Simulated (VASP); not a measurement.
# CoSi (P2_13) in VASP: relaxation of the atoms with PBE

Aim: the relaxation of the atoms of CoSi with PBE.

All numbers are computed with VASP 6.6.1; they aren't measurements. Logs are shortened: lines on timing, memory, paths and dates and some standing lists are left out, and cuts for length are marked.

**1. The cell of the first run**

The structure is cubic, space group P2_13 (No. 198). The conventional cell has a = 4.445 Å, b = 4.445 Å, c = 4.445 Å, α = 90.00°, β = 90.00°, γ = 90.00°. Within 3.1 Å of Co (site symmetry 3) lie 7 Si at 2.32 to 2.45 Å and 6 Co at 2.73 Å. Si (site symmetry 3) has 7 Co at 2.32 to 2.45 Å and 6 Si at 2.75 Å within 3.1 Å.

**2. Relaxation of the atoms, PBE**

The input, INCAR:

```
PREC = Accurate
ENCUT = 520
EDIFF = 1E-7
ISMEAR = -1
SIGMA = 0.05
LREAL = F
LASPH = T
NELM = 80
ALGO = Normal
ISIF = 2
LWAVE = F
LCHARG = F
GGA = PE
IBRION = 2
NSW = 80
EDIFFG = -0.003
```

The input, KPOINTS:

```
Automatic mesh
0
Gamma
  8 8 8
```

The input, POSCAR:

```
CoSi
1.0
    4.4450000000      0.0000000000      0.0000000000
    0.0000000000      4.4450000000      0.0000000000
    0.0000000000      0.0000000000      4.4450000000
Co Si
4 4
Direct
    0.1440000000      0.1440000000      0.1440000000
    0.6440000000      0.3560000000      0.8560000000
    0.8560000000      0.6440000000      0.3560000000
    0.3560000000      0.8560000000      0.6440000000
    0.8430000000      0.8430000000      0.8430000000
    1.3430000000     -0.3430000000      0.1570000000
    0.1570000000      1.3430000000     -0.3430000000
   -0.3430000000      0.1570000000      1.3430000000
```

Potentials or basis: VASP PAW PBE potentials, release 64 (Co, Si).

On the command line:

```console
$ cat potpaw_PBE.64/Co/POTCAR potpaw_PBE.64/Si/POTCAR > POTCAR
$ mpirun -np 1 vasp_std > vasp.out
```

OUTCAR:

```text
PREC = Accurate
   ENCUT = 520
   EDIFF = 1E-7
   ISMEAR = -1
   LREAL = F
   LASPH = T
   NELM = 80
   ISIF = 2
   GGA = PE
   IBRION = 2
   NSW = 80
   EDIFFG = -0.003

 ion  position               nearest neighbor table
   1  0.144  0.144  0.144-   5 2.32   6 2.34   7 2.34   8 2.34   6 2.45   7 2.45   8 2.45   3 2.73
                             4 2.73   2 2.73   4 2.73   3 2.73   2 2.73
   2  0.644  0.356  0.856-   6 2.32   5 2.34   7 2.34   8 2.34   7 2.45   8 2.45   5 2.45   1 2.73
                             3 2.73   3 2.73   4 2.73   4 2.73   1 2.73
   3  0.856  0.644  0.356-   7 2.32   6 2.34   5 2.34   8 2.34   8 2.45   5 2.45   6 2.45   1 2.73
                             2 2.73   2 2.73   1 2.73   4 2.73   4 2.73
   4  0.356  0.856  0.644-   8 2.32   6 2.34   7 2.34   5 2.34   6 2.45   7 2.45   5 2.45   1 2.73
                             1 2.73   2 2.73   2 2.73   3 2.73   3 2.73
   5  0.843  0.843  0.843-   1 2.32   2 2.34   3 2.34   4 2.34   2 2.45   3 2.45   4 2.45   6 2.75
                             7 2.75   8 2.75   8 2.75   7 2.75   6 2.75
   6  0.343  0.657  0.157-   2 2.32   1 2.34   3 2.34   4 2.34   3 2.45   4 2.45   1 2.45   8 2.75
                             5 2.75   7 2.75   7 2.75   8 2.75   5 2.75
   7  0.157  0.343  0.657-   3 2.32   2 2.34   1 2.34   4 2.34   4 2.45   1 2.45   2 2.45   8 2.75
                             5 2.75   6 2.75   5 2.75   6 2.75   8 2.75
   8  0.657  0.157  0.343-   4 2.32   2 2.34   3 2.34   1 2.34   2 2.45   3 2.45   1 2.45   7 2.75
                             5 2.75   5 2.75   6 2.75   6 2.75   7 2.75

  LATTYP: Found a simple cubic cell.
 ALAT       =     4.4450000000

  Lattice vectors:

 A1 = (   4.4450000000,   0.0000000000,   0.0000000000)
 A2 = (   0.0000000000,   4.4450000000,   0.0000000000)
 A3 = (   0.0000000000,   0.0000000000,   4.4450000000)

Analysis of symmetry for initial positions (statically):
=====================================================================
 Subroutine PRICEL returns:
 Original cell was already a primitive cell.

 Routine SETGRP: Setting up the symmetry group for a
 simple cubic supercell.

 Subroutine GETGRP returns: Found 12 space group operations
 (whereof  3 operations were pure point group operations)
 out of a pool of 48 trial point group operations.

The static configuration has the point symmetry C_3 .
 The point group associated with its full space group is T   .

Analysis of symmetry for dynamics (positions and initial velocities):
=====================================================================
 Subroutine PRICEL returns:
 Original cell was already a primitive cell.

 Routine SETGRP: Setting up the symmetry group for a
 simple cubic supercell.

 Subroutine GETGRP returns: Found 12 space group operations
 (whereof  3 operations were pure point group operations)
 out of a pool of 48 trial point group operations.

The dynamic configuration has the point symmetry C_3 .
 The point group associated with its full space group is T   .

 Subroutine INISYM returns: Found 12 space group operations
 (whereof  3 operations are pure point group operations),
 and found     1 'primitive' translations

----------------------------------------------------------------------------------------

                                     Primitive cell

  volume of cell :      87.8244

  direct lattice vectors                    reciprocal lattice vectors
     4.445000000  0.000000000  0.000000000     0.224971879  0.000000000  0.000000000
     0.000000000  4.445000000  0.000000000     0.000000000  0.224971879  0.000000000
     0.000000000  0.000000000  4.445000000     0.000000000  0.000000000  0.224971879

  length of vectors
     4.445000000  4.445000000  4.445000000     0.224971879  0.224971879  0.224971879

  position of ions in fractional coordinates (direct lattice)
     0.144000000  0.144000000  0.144000000
     0.644000000  0.356000000  0.856000000
     0.856000000  0.644000000  0.356000000
     0.356000000  0.856000000  0.644000000
     0.843000000  0.843000000  0.843000000
     0.343000000  0.657000000  0.157000000
     0.157000000  0.343000000  0.657000000
     0.657000000  0.157000000  0.343000000

  ion indices of the primitive-cell ions
   primitive index   ion index
                 1           1
                 2           2
                 3           3
                 4           4
                 5           5
                 6           6
                 7           7
                 8           8

----------------------------------------------------------------------------------------

 KPOINTS: Automatic mesh

Automatic generation of k-mesh.
 Grid dimensions read from file:
 generate k-points for:    8    8    8

 Generating k-lattice:

  Cartesian coordinates                     Fractional coordinates (reciprocal lattice)
     0.028121485  0.000000000  0.000000000     0.125000000  0.000000000  0.000000000
     0.000000000  0.028121485  0.000000000     0.000000000  0.125000000  0.000000000
     0.000000000  0.000000000  0.028121485     0.000000000  0.000000000  0.125000000

  Length of vectors
     0.028121485  0.028121485  0.028121485

  Shift w.r.t. Gamma in fractional coordinates (k-lattice)
     0.000000000  0.000000000  0.000000000

 Subroutine IBZKPT returns following result:
 ===========================================

 Found     45 irreducible k-points:

 Following reciprocal coordinates:
            Coordinates               Weight
  0.000000  0.000000  0.000000      1.000000
  0.125000  0.000000  0.000000      6.000000
  0.250000  0.000000  0.000000      6.000000
  0.375000  0.000000  0.000000      6.000000
  0.500000  0.000000  0.000000      3.000000
  0.125000  0.125000  0.000000     12.000000
[... 16 lines left out ...]
  0.250000  0.125000  0.125000     24.000000
  0.375000  0.125000  0.125000     24.000000
 [... further k-points ...]
   k-points           NKPTS =     45   k-points in BZ     NKDIM =     45   number of bands    NBANDS=     31
   number of dos      NEDOS =    301   number of ions     NIONS =      8
   total plane-waves  NPLWV =  46656
   dimension x,y,z NGX =    36 NGY =   36 NGZ =   36
   dimension x,y,z NGXF=    72 NGYF=   72 NGZF=   72
   ions per type =               4   4
   NGX,Y,Z   is equivalent  to a cutoff of  13.46, 13.46, 13.46 a.u.
   NGXF,Y,Z  is equivalent  to a cutoff of  26.93, 26.93, 26.93 a.u.
 SYSTEM =  unknown system
   PREC   = accura    normal or accurate (medium, high low for compatibility)
   ISTART =      0    job   : 0-new  1-cont  2-samecut
   ICHARG =      2    charge: 1-file 2-atom 10-const
   ISPIN  =      1    spin polarized calculation?
   LNONCOLLINEAR =      F non collinear calculations
   LSORBIT =      F    spin-orbit coupling
   LASPH  =      T    aspherical Exc in radial PAW
   ENCUT  =  520.0 eV  38.22 Ry    6.18 a.u.   8.26  8.26  8.26*2*pi/ulx,y,z
   NELM   =     80;   NELMIN=  2; NELMDL= -5     # of ELM steps
   EDIFF  = 0.1E-06   stopping-criterion for ELM
   LREAL  =      F    real-space projection
   EDIFFG = -.3E-02   stopping-criterion for IOM
   NSW    =     80    number of steps for IOM
   IBRION =      2    ionic relax: 0-MD 1-quasi-New 2-CG
   NFREE  =      1    steps in history (QN), initial steepest desc. (CG)
   ISIF   =      2    stress and relaxation
   ISYM   =      2    0-nonsym 1-usesym 2-fastsym
   POTIM  = 0.5000    time-step for ionic-motion
   TEBEG  =    0.0;   TEEND  =   0.0 temperature during run
   PSTRESS=    0.0 pullay stress
   NELECT =      52.0000    total number of electrons
   NUPDOWN=      -1.0000    fix difference up-down
   EMIN   =  10.00;   EMAX   =-10.00  energy-range for DOS
   EFERMI =   0.00;   METHOD = LEGACY
   ISMEAR =    -1;   SIGMA  =   0.05  broadening in eV -4-tet -1-fermi 0-gaus
   EFERMI_NEDOS =   21; number of points for ismear=-14 and -15
   IALGO  =     38    algorithm
   IMIX   =      4    mixing-type and parameters
     AMIX     =   0.40;   BMIX     =  1.00
     AMIX_MAG =   1.60;   BMIX_MAG =  1.00
  volume/ion in A,a.u.               =      10.98        74.08
  Fermi-wavevector in a.u.,A,eV,Ry     =   1.374688  2.597784 25.711847  1.889767
  Thomas-Fermi vector in A             =   2.500092
   LORBIT       =      0    0 simple, 1 ext, 2 COOP (PROOUT), +10 PAW based schemes
   GGA     = PE    functional components
   LHFCALC =     F    Hartree Fock is set to
   AEXX    =    0.0000 exact exchange contribution
   IVDW    =     0    specifies the selected vdW correction
   LEPSILON=     F    determine dielectric tensor
   LRPA    =     F    only Hartree local field effects (RPA)
 conjugate gradient relaxation of ions
 non-spin polarized calculation
  energy-cutoff  :      520.00
  volume of cell :       87.82
 maximum number of plane-waves:      2392
 NGX is ok and might be reduce to    36

--------------------------------------- Ionic step        1  -------------------------------------------

 number of electron      52.0000009 magnetization

 Free energy of the ion-electron system (eV)
  ---------------------------------------------------
  ext. energy  EPLUGINS =         0.00000000
  ---------------------------------------------------
  free energy    TOTEN  =       -54.74796817 eV

  energy without entropy =      -54.73373589  energy(sigma->0) =      -54.74085203

------------------------ aborting loop because EDIFF is reached ----------------------------------------

  FORCE on cell =-STRESS in cart. coord.  units (eV):
  Direction    XX          YY          ZZ          XY          YZ          ZX
  --------------------------------------------------------------------------------------
  -------------------------------------------------------------------------------------
  Total       -1.1362409     -1.1362409     -1.1362409      0.0000000      0.0000000      0.0000000
  in kB      -20.7283955    -20.7283955    -20.7283955      0.0000000      0.0000000      0.0000000
  external PRESSURE =     -20.7283955 kB  Pullay stress =       0.0000000 kB
[... 153 lines left out ...]
  energy  without entropy=      -54.7341493428  energy(sigma->0) =      -54.74123331

--------------------------------------- Ionic step        5  -------------------------------------------

 number of electron      52.0000010 magnetization

 Free energy of the ion-electron system (eV)
  ---------------------------------------------------
  ext. energy  EPLUGINS =         0.00000000
  ---------------------------------------------------
  free energy    TOTEN  =       -54.74832014 eV

  energy without entropy =      -54.73415550  energy(sigma->0) =      -54.74123782

 E-fermi :  11.9906     XC(G=0): -12.8185

 val. band max:       11.9555596048   @ k =   0.5000   0.5000   0.3750
 cond. band min:      12.0919666246   @ k =   0.5000   0.3750   0.3750
 fundamental gap:      0.1364070198
 Fermi energy:        11.9905844988

 k-point     1 :       0.0000    0.0000    0.0000
  band No.  band energies     occupation
      1      -1.6302      2.00000
      2       3.8295      2.00000
      3       3.8295      2.00000
      4       3.8295      2.00000
      5       6.5296      2.00000
      6       6.5296      2.00000
[... 805 lines left out ...]
     30      13.9194      0.00000
     31      14.7617      0.00000

 [... further k-points ...]

------------------------ aborting loop because EDIFF is reached ----------------------------------------

  FORCE on cell =-STRESS in cart. coord.  units (eV):
  Direction    XX          YY          ZZ          XY          YZ          ZX
  --------------------------------------------------------------------------------------
  -------------------------------------------------------------------------------------
  Total       -1.1841769     -1.1841769     -1.1841769      0.0000000     -0.0000000      0.0000000
  in kB      -21.6028915    -21.6028915    -21.6028915      0.0000000     -0.0000000      0.0000000
  external PRESSURE =     -21.6028915 kB  Pullay stress =       0.0000000 kB
[... 23 lines left out ...]
  FREE ENERGIE OF THE ION-ELECTRON SYSTEM (eV)
  ---------------------------------------------------
  free  energy   TOTEN  =       -54.7483201390 eV

  energy  without entropy=      -54.7341555024  energy(sigma->0) =      -54.74123782

 reached required accuracy - stopping structural energy minimisation
```

It used 410 s of CPU time on 1 thread of Intel Xeon 8481C, on a shared host.

Results:

```yaml
Free_energy: -54.7483 eV
Energy_gained_by_relaxing: 0.0 meV/atom
Ionic_steps: 5
Pressure_after_relaxing: -2.2 GPa
Band_gap_on_the_k_mesh: zero (bands 26 and 27 overlap by 0.21 eV)
```

Step by step:
```tsv
step	energy change (eV)	largest force (eV/Å)	pressure (GPa)
1	0.0000	0.0354	-2.07
2	-0.0002	0.0233	-2.11
3	-0.0003	0.0076	-2.19
4	-0.0003	0.0045	-2.15
5	-0.0004	0.0006	-2.16
```

Final structure:
```
CELL_PARAMETERS angstrom
4.44500 0.00000 0.00000
0.00000 4.44500 0.00000
0.00000 0.00000 4.44500
ATOMIC_POSITIONS crystal
Co 0.14465 0.14465 0.14465
Co 0.64465 0.35535 0.85535
Co 0.85535 0.64465 0.35535
Co 0.35535 0.85535 0.64465
Si 0.84304 0.84304 0.84304
Si 0.34304 0.65696 0.15696
Si 0.15696 0.34304 0.65696
Si 0.65696 0.15696 0.34304
```

Spin polarisation is off, so any magnetic state and its effect on volume and gap are missing.

The gap in the log of VASP goes by the Fermi energy; the results here count the filled bands.